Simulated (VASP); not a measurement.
## SnTe: relaxation of cell and atoms with PBE

The system is SnTe.

```
Sn Te
1.0
     0.00000    3.15085    3.15085
     3.15085    0.00000    3.15085
     3.15085    3.15085    0.00000
Sn Te
1 1
Direct
  0.00000 0.00000 0.00000
  0.50000 0.50000 0.50000
```

```json
{
 "Program": "VASP 6.6.1",
 "Task": "relaxation of cell and atoms",
 "Functional": "PBE",
 "Potentials or basis": "VASP PAW PBE potentials, release 64 (Sn_d, Te)",
 "Cutoff": "500 eV",
 "k mesh": "6 × 6 × 6",
 "Occupations": "gaussian, width 0.01 eV",
 "Spin": "no spin polarisation",
 "Target pressure": "5 GPa",
 "Dipole correction": "no",
 "Further INCAR settings": "ALGO = Normal; EDIFF = 1e-07; IBRION = 2; EDIFFG = -0.01; NSW = 80; ISIF = 3"
}
```

| Property | Result |
| --- | --- |
| Relaxed volume | 29.80 Å³/atom |
| Relaxed cell | a = 4.384 Å, b = 4.384 Å, c = 4.384 Å, α = 60.00°, β = 60.00°, γ = 60.00° |
| Space group after relaxing (to 0.1 Å) | Fm-3m (No. 225) |
| Energy change on relaxing (the run minimises the enthalpy) | +32.7 meV/atom |
| Ionic steps | 3 |
| Pressure after relaxing | 5.0 GPa |
| Band gap on the k mesh | 0.25 eV |

The path:
| step | energy change (eV) | largest force (eV/Å) | pressure (GPa) | volume (Å³) |
| --- | --- | --- | --- | --- |
| 1 | 0.0000 | 0.0000 | 2.20 | 62.56 |
| 2 | 0.1356 | 0.0000 | 7.15 | 57.74 |
| 3 | 0.0654 | 0.0000 | 5.03 | 59.60 |

Final structure:
```
Sn Te
1.0
     0.00000    3.10025    3.10025
     3.10025    0.00000    3.10025
     3.10025    3.10025    0.00000
Sn Te
1 1
Cartesian
  0.0000 0.0000 0.0000
  3.1003 3.1003 3.1003
```

Levels at points of the mesh, in eV from the valence-band top:
```tsv
k point	band 8	band 9	band 10	band 11	band 12	band 13
(0.00, 0.00, 0.00)	-2.26	-2.26	-2.26	3.47	3.47	3.47
(0.50, 0.00, 0.00)	-1.90	-1.90	0.00	0.25	0.31	0.31
(0.50, 0.50, 0.00)	-5.91	-3.97	-3.97	2.00	5.19	5.19
```

Run time: 28 s on 1 thread of Intel Xeon 8481C (shared host), peak memory 0.19 GiB.

Caveat: the cell is relaxed towards a set pressure, so the run minimises the enthalpy, not the energy; semilocal functionals underestimate gaps, and a narrow one can read as zero; spin-orbit coupling is left out, which moves the levels of the heavy elements. A k mesh can miss the band edges.
